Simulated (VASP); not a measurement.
Set up this calculation in VASP 6.6.1, as the native input.

* Task: single point
* Functional: PBE
* Potentials or basis: VASP PAW PBE potentials, release 64 (Mg, Cd, O)
* Cutoff: 600 eV
* k mesh: 6 × 6 × 2
* Occupations: gaussian, width 0.1 eV
* Spin: no spin polarisation
* Dipole correction: no
* Further INCAR settings: ALGO = Normal; EDIFF = 1e-06; NBANDS = 34

The structure of MgCd3O2 lies in POSCAR:

```
MgCd3O2
1.0
    3.3177051166      0.0000000000      0.0000000000
   -1.6588525583      2.8732169133      0.0000000000
    0.0000000000      0.0000000000      9.1472485699
Mg Cd O
1 3 2
Direct
    0.0000000000      0.0000000000      0.0000000000
    0.3333333333      0.6666666667      0.7368665817
    0.6666666667      0.3333333333      0.2631334183
    0.0000000000      0.0000000000      0.5000000000
    0.3333333333      0.6666666667      0.1120306931
    0.6666666667      0.3333333333      0.8879693069
```

The cell was generated, and may not be a known phase.

One way to write it, as run:

INCAR

```
PREC = Accurate
ENCUT = 600
EDIFF = 1E-6
ISMEAR = 0
SIGMA = 0.1
LREAL = False
LASPH = True
NELM = 120
ALGO = Normal
ISIF = 2
LWAVE = False
LCHARG = False
GGA = PE
NBANDS = 34
GGA_COMPAT = False
```

KPOINTS

```
regular mesh
0
Gamma
  6 6 2
```

Potentials or basis: VASP PAW PBE potentials, release 64 (Mg, Cd, O).

Launch:

```sh
$ cat potpaw_PBE.64/Mg/POTCAR potpaw_PBE.64/Cd/POTCAR potpaw_PBE.64/O/POTCAR > POTCAR
$ mpirun -np 1 vasp_std > vasp.out
```

It gave:

* Pressure: 6.2 GPa
* Largest force: 0.357 eV/Å
* Band gap on the k mesh: zero (bands 25 and 26 overlap by 0.19 eV)

Caveat: the k points lie up to 0.36 Å⁻¹ apart; semilocal functionals underestimate gaps, and a narrow one can read as zero.

Run time: 91 s on 1 thread of Intel(R) Xeon(R) Processor (Emerald Rapids), with other jobs on the host, peak memory 0.25 GiB.
